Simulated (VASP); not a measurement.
# BaAu2 (P6/mmm) in VASP: electric field gradients with LDA

Aim: the electric field gradients of BaAu2 with LDA.

Program: VASP 6.6.1. These are calculated values, not measurements. Logs are shortened: lines on timing, memory, paths and dates and some standing lists are left out, and cuts for length are marked.

## Step 1: The cell of the first run

The structure is hexagonal, space group P6/mmm (No. 191). The conventional cell has a = 4.729 Å, b = 4.729 Å, c = 4.048 Å, α = 90.00°, β = 90.00°, γ = 120.00°. Within 4.5 Å of Ba (site symmetry 6/mmm) lie 12 Au at 3.40 Å and 2 Ba at 4.05 Å. Au (site symmetry -6m2) has 3 Au at 2.73 Å and 6 Ba at 3.40 Å within 3.6 Å.

## Step 2: Electric field gradients, LDA

INCAR

```
  PREC = Accurate
  ENCUT = 400
  EDIFF = 1E-8
  ISMEAR = -1
  SIGMA = 0.15
  LREAL = F
  LASPH = T
  NELM = 120
  ALGO = Normal
  ISIF = 2
  LWAVE = F
  LCHARG = F
  LEFG = T
  NBANDS = 23
  GGA_COMPAT = F
```

KPOINTS

```
regular mesh
0
Gamma
  12 12 10
```

POSCAR

```
BaAu2
1.0
    4.7288611346      0.0000000000      0.0000000000
   -2.3644305673      4.0953138735      0.0000000000
    0.0000000000      0.0000000000      4.0478724610
Ba Au
1 2
Direct
    0.0000000000      0.0000000000      0.0000000000
    0.3333333333      0.6666666667      0.5000000000
    0.6666666667      0.3333333333      0.5000000000
```

Potentials or basis: VASP PAW LDA potentials, release 64 (Ba_sv, Au).

Run with:

```
> cat potpaw_LDA.64/Ba_sv/POTCAR potpaw_LDA.64/Au/POTCAR > POTCAR
> mpirun -np 1 vasp_std > vasp.out
```

OUTCAR:

```text
PREC = Accurate
   ENCUT = 400
   EDIFF = 1E-8
   ISMEAR = -1
   LREAL = F
   LASPH = T
   NELM = 120
   ISIF = 2

 ion  position               nearest neighbor table
   1  0.000  0.000  0.000-   2 3.40   3 3.40   2 3.40   3 3.40   2 3.40   2 3.40   3 3.40   3 3.40
                             3 3.40   3 3.40   2 3.40   2 3.40
   2  0.333  0.667  0.500-   3 2.73   3 2.73   3 2.73   1 3.40   1 3.40   1 3.40   1 3.40   1 3.40
                             1 3.40
   3  0.667  0.333  0.500-   2 2.73   2 2.73   2 2.73   1 3.40   1 3.40   1 3.40   1 3.40   1 3.40
                             1 3.40

  LATTYP: Found a hexagonal cell.
 ALAT       =     4.7288611346
 C/A-ratio  =     0.8559930913

  Lattice vectors:

 A1 = (   4.7288611346,   0.0000000000,   0.0000000000)
 A2 = (  -2.3644305673,   4.0953138735,   0.0000000000)
 A3 = (   0.0000000000,   0.0000000000,   4.0478724610)

Analysis of symmetry for initial positions (statically):
=====================================================================
 Subroutine PRICEL returns:
 Original cell was already a primitive cell.

 Routine SETGRP: Setting up the symmetry group for a
 hexagonal supercell.

 Subroutine GETGRP returns: Found 24 space group operations
 (whereof 24 operations were pure point group operations)
 out of a pool of 24 trial point group operations.

The static configuration has the point symmetry D_6h.

Analysis of symmetry for dynamics (positions and initial velocities):
=====================================================================
 Subroutine PRICEL returns:
 Original cell was already a primitive cell.

 Routine SETGRP: Setting up the symmetry group for a
 hexagonal supercell.

 Subroutine GETGRP returns: Found 24 space group operations
 (whereof 24 operations were pure point group operations)
 out of a pool of 24 trial point group operations.

The dynamic configuration has the point symmetry D_6h.

 Subroutine INISYM returns: Found 24 space group operations
 (whereof 24 operations are pure point group operations),
 and found     1 'primitive' translations

----------------------------------------------------------------------------------------

                                     Primitive cell

  volume of cell :      78.3918

  direct lattice vectors                    reciprocal lattice vectors
     4.728861135  0.000000000  0.000000000     0.211467407  0.122090764  0.000000000
    -2.364430567  4.095313874  0.000000000     0.000000000  0.244181528  0.000000000
     0.000000000  0.000000000  4.047872461     0.000000000  0.000000000  0.247043357

  length of vectors
     4.728861135  4.728861135  4.047872461     0.244181528  0.244181528  0.247043357

  position of ions in fractional coordinates (direct lattice)
     0.000000000  0.000000000  0.000000000
     0.333333333  0.666666667  0.500000000
     0.666666667  0.333333333  0.500000000

  ion indices of the primitive-cell ions
   primitive index   ion index
                 1           1
                 2           2
                 3           3

----------------------------------------------------------------------------------------

 KPOINTS: regular mesh

Automatic generation of k-mesh.
 Grid dimensions read from file:
 generate k-points for:   12   12   10

 Generating k-lattice:

  Cartesian coordinates                     Fractional coordinates (reciprocal lattice)
     0.017622284  0.010174230  0.000000000     0.083333333 -0.000000000  0.000000000
     0.000000000  0.020348461  0.000000000     0.000000000  0.083333333  0.000000000
     0.000000000  0.000000000  0.024704336     0.000000000  0.000000000  0.100000000

  Length of vectors
     0.020348461  0.020348461  0.024704336

  Shift w.r.t. Gamma in fractional coordinates (k-lattice)
     0.000000000  0.000000000  0.000000000

 Subroutine IBZKPT returns following result:
 ===========================================

 Found    114 irreducible k-points:

 Following reciprocal coordinates:
            Coordinates               Weight
  0.000000  0.000000  0.000000      1.000000
  0.083333  0.000000  0.000000      6.000000
  0.166667  0.000000  0.000000      6.000000
  0.250000  0.000000  0.000000      6.000000
  0.333333  0.000000  0.000000      6.000000
  0.416667  0.000000  0.000000      6.000000
[... 16 lines left out ...]
  0.250000  0.000000  0.100000     12.000000
  0.333333  0.000000  0.100000     12.000000
 [... further k-points ...]
   k-points           NKPTS =    114   k-points in BZ     NKDIM =    114   number of bands    NBANDS=     23
   number of dos      NEDOS =    301   number of ions     NIONS =      3
   total plane-waves  NPLWV =  28672
   dimension x,y,z NGX =    32 NGY =   32 NGZ =   28
   dimension x,y,z NGXF=    64 NGYF=   64 NGZF=   56
   ions per type =               1   2
   NGX,Y,Z   is equivalent  to a cutoff of  11.25, 11.25, 11.50 a.u.
   NGXF,Y,Z  is equivalent  to a cutoff of  22.50, 22.50, 23.00 a.u.
 SYSTEM =  unknown system
   PREC   = accura    normal or accurate (medium, high low for compatibility)
   ISTART =      0    job   : 0-new  1-cont  2-samecut
   ICHARG =      2    charge: 1-file 2-atom 10-const
   ISPIN  =      1    spin polarized calculation?
   LNONCOLLINEAR =      F non collinear calculations
   LSORBIT =      F    spin-orbit coupling
   LASPH  =      T    aspherical Exc in radial PAW
   ENCUT  =  400.0 eV  29.40 Ry    5.42 a.u.   7.71  7.71  6.60*2*pi/ulx,y,z
   NELM   =    120;   NELMIN=  2; NELMDL= -5     # of ELM steps
   EDIFF  = 0.1E-07   stopping-criterion for ELM
   LREAL  =      F    real-space projection
   EDIFFG = 0.1E-06   stopping-criterion for IOM
   NSW    =      0    number of steps for IOM
   IBRION =     -1    ionic relax: 0-MD 1-quasi-New 2-CG
   NFREE  =      0    steps in history (QN), initial steepest desc. (CG)
   ISIF   =      2    stress and relaxation
   ISYM   =      2    0-nonsym 1-usesym 2-fastsym
   POTIM  = 0.5000    time-step for ionic-motion
   TEBEG  =    0.0;   TEEND  =   0.0 temperature during run
   PSTRESS=    0.0 pullay stress
   NELECT =      32.0000    total number of electrons
   NUPDOWN=      -1.0000    fix difference up-down
   EMIN   =  10.00;   EMAX   =-10.00  energy-range for DOS
   EFERMI =   0.00;   METHOD = LEGACY
   ISMEAR =    -1;   SIGMA  =   0.15  broadening in eV -4-tet -1-fermi 0-gaus
   EFERMI_NEDOS =   21; number of points for ismear=-14 and -15
   IALGO  =     38    algorithm
   IMIX   =      4    mixing-type and parameters
     AMIX     =   0.40;   BMIX     =  1.00
     AMIX_MAG =   1.60;   BMIX_MAG =  1.00
  volume/ion in A,a.u.               =      26.13       176.34
  Fermi-wavevector in a.u.,A,eV,Ry     =   1.214417  2.294916 20.066002  1.474810
  Thomas-Fermi vector in A             =   2.349838
   LORBIT       =      0    0 simple, 1 ext, 2 COOP (PROOUT), +10 PAW based schemes
   GGA     = CA    functional components
   LHFCALC =     F    Hartree Fock is set to
   AEXX    =    0.0000 exact exchange contribution
   IVDW    =     0    specifies the selected vdW correction
   LEPSILON=     F    determine dielectric tensor
   LRPA    =     F    only Hartree local field effects (RPA)
 non-spin polarized calculation
  energy-cutoff  :      400.00
  volume of cell :       78.39
 maximum number of plane-waves:      1459
 NGX is ok and might be reduce to    32

 number of electron      31.9999995 magnetization

 Free energy of the ion-electron system (eV)
  ---------------------------------------------------
  ext. energy  EPLUGINS =         0.00000000
  ---------------------------------------------------
  free energy    TOTEN  =       -13.13630271 eV

  energy without entropy =      -13.05814305  energy(sigma->0) =      -13.09722288

 E-fermi :   5.3622     XC(G=0): -10.6744

 val. band max:        5.3591773411   @ k =   0.2500   0.2500   0.0000
 cond. band min:       5.3732526030   @ k =   0.1667   0.0833   0.3000
 fundamental gap:      0.0140752619
 Fermi energy:         5.3621508355

 k-point     1 :       0.0000    0.0000    0.0000
  band No.  band energies     occupation
      1     -22.3423      2.00000
      2      -7.6018      2.00000
      3      -7.6018      2.00000
      4      -7.3916      2.00000
      5      -1.7887      2.00000
      6       0.1332      2.00000
[... 15 lines left out ...]
     22      10.5603      0.00000
     23      13.6400      0.00000

 k-point     2 :       0.0833    0.0000    0.0000
  band No.  band energies     occupation
      1     -22.3410      2.00000
      2      -7.6305      2.00000
      3      -7.6047      2.00000
      4      -7.3921      2.00000
      5      -1.6882      2.00000
      6       0.1678      2.00000
[... 15 lines left out ...]
     22      11.1254      0.00000
     23      12.6902      0.00000

 k-point     3 :       0.1667    0.0000    0.0000
  band No.  band energies     occupation
      1     -22.3373      2.00000
      2      -7.7057      2.00000
      3      -7.6127      2.00000
      4      -7.3935      2.00000
      5      -1.4078      2.00000
      6       0.2221      2.00000
[... 15 lines left out ...]
     22      11.6353      0.00000
     23      12.0882      0.00000

 k-point     4 :       0.2500    0.0000    0.0000
  band No.  band energies     occupation
      1     -22.3324      2.00000
      2      -7.8016      2.00000
      3      -7.6236      2.00000
      4      -7.3956      2.00000
      5      -1.0090      2.00000
      6      -0.0134      2.00000
[... 15 lines left out ...]
     22      11.0684      0.00000
     23      11.2304      0.00000

 k-point     5 :       0.3333    0.0000    0.0000
  band No.  band energies     occupation
      1     -22.3274      2.00000
      2      -7.8905      2.00000
      3      -7.6345      2.00000
      4      -7.3978      2.00000
      5      -0.6116      2.00000
      6      -0.2182      2.00000
[... 434 lines left out ...]
 k-point    22 :       0.1667    0.0000    0.1000
  band No.  band energies     occupation
      1     -22.3321      2.00000
      2      -7.6964      2.00000
      3      -7.6054      2.00000
      4      -7.4795      2.00000
      5      -1.3178      2.00000
      6       0.2470      2.00000
[... 15 lines left out ...]
     22      11.2526      0.00000
     23      12.1171      0.00000

 k-point    23 :       0.2500    0.0000    0.1000
  band No.  band energies     occupation
      1     -22.3274      2.00000
      2      -7.7888      2.00000
      3      -7.6175      2.00000
      4      -7.4760      2.00000
      5      -0.9710      2.00000
      6       0.0060      2.00000
[... 15 lines left out ...]
     22      11.2621      0.00000
     23      11.9106      0.00000

 k-point    24 :       0.3333    0.0000    0.1000
  band No.  band energies     occupation
      1     -22.3226      2.00000
      2      -7.8741      2.00000
      3      -7.6295      2.00000
      4      -7.4738      2.00000
      5      -0.6315      2.00000
      6      -0.1815      2.00000
[... 15 lines left out ...]
     22      11.5139      0.00000
     23      11.7509      0.00000

 [... further k-points ...]

------------------------ aborting loop because EDIFF is reached ----------------------------------------

  FORCE on cell =-STRESS in cart. coord.  units (eV):
  Direction    XX          YY          ZZ          XY          YZ          ZX
  --------------------------------------------------------------------------------------
  -------------------------------------------------------------------------------------
  Total        0.3836302      0.3836302      0.4005670      0.0000000      0.0000000      0.0000000
  in kB        7.8406637      7.8406637      8.1868183      0.0000000      0.0000000      0.0000000
  external PRESSURE =       7.9560486 kB  Pullay stress =       0.0000000 kB

 VOLUME and BASIS-vectors are now :
 -----------------------------------------------------------------------------
  energy-cutoff  :      400.00
  volume of cell :       78.39
      direct lattice vectors                 reciprocal lattice vectors
     4.728861135  0.000000000  0.000000000     0.211467407  0.122090764  0.000000000
    -2.364430567  4.095313874  0.000000000     0.000000000  0.244181528  0.000000000
     0.000000000  0.000000000  4.047872461     0.000000000  0.000000000  0.247043357

 POSITION                                       TOTAL-FORCE (eV/Angst)
 -----------------------------------------------------------------------------------
      0.00000      0.00000      0.00000        -0.000000      0.000000      0.000000
     -0.00000      2.73021      2.02394        -0.000000      0.000000      0.000000
      2.36443      1.36510      2.02394         0.000000      0.000000      0.000000
 -----------------------------------------------------------------------------------
    total drift:                               -0.000000      0.000000      0.000000

  FREE ENERGIE OF THE ION-ELECTRON SYSTEM (eV)
  ---------------------------------------------------
  free  energy   TOTEN  =       -13.1363027074 eV

  energy  without entropy=      -13.0581430470  energy(sigma->0) =      -13.09722288

 Electric field gradients (V/A^2)
---------------------------------------------------------------------
 ion       V_xx      V_yy      V_zz      V_xy      V_xz      V_yz
---------------------------------------------------------------------
   1      -3.993    -3.993     7.986     0.000     0.000    -0.000
   2    -151.505  -151.504   303.009     0.000     0.000    -0.000
   3    -151.505  -151.504   303.009     0.000     0.000    -0.000
---------------------------------------------------------------------

 Electric field gradients after diagonalization (V/A^2)
 (convention: |V_zz| > |V_xx| > |V_yy|)
----------------------------------------------------------------------
 ion       V_xx      V_yy      V_zz     asymmetry (V_yy - V_xx)/ V_zz
----------------------------------------------------------------------
   1      -3.993    -3.992     7.986       0.000
   2    -151.505  -151.504   303.009       0.000
   3    -151.505  -151.504   303.009       0.000
----------------------------------------------------------------------

           NMR quadrupolar parameters

 Cq : quadrupolar parameter    Cq=e*Q*V_zz/h
 eta: asymmetry parameters     (V_yy - V_xx)/ V_zz
 Q  : nuclear electric quadrupole moment in mb (millibarn)
----------------------------------------------------------------------
 ion       Cq(MHz)       eta       Q (mb)
----------------------------------------------------------------------
   1       0.019       0.000       1.000
   2       0.733       0.000       1.000
   3       0.733       0.000       1.000
----------------------------------------------------------------------
```

Run time: 71 s. Hardware: 1 thread of Intel Xeon 8481C, shared host; peak memory 0.25 GiB.

What came out:

| Item | Value |
| --- | --- |
| Free energy | -13.1363 eV |
| Pressure | 0.8 GPa |
| Band gap on the k mesh | zero (bands 16 and 17 overlap by 2.33 eV) |
| Largest electric field gradient by atom | Ba +8.0; Au +303.0 V/Å² |

Electric field gradients, principal values (V/Å²):
```csv
atom,least,middle,greatest (by size)
1 Ba,-3.992,-3.993,7.986
2 Au,-151.504,-151.505,303.009
3 Au,-151.504,-151.505,303.009
```

Caveat: without QUAD_EFG the Cq values of the log hold for a quadrupole moment of 1 mb, not for the nuclei; spin-orbit coupling is left out, which moves the levels of the heavy elements.
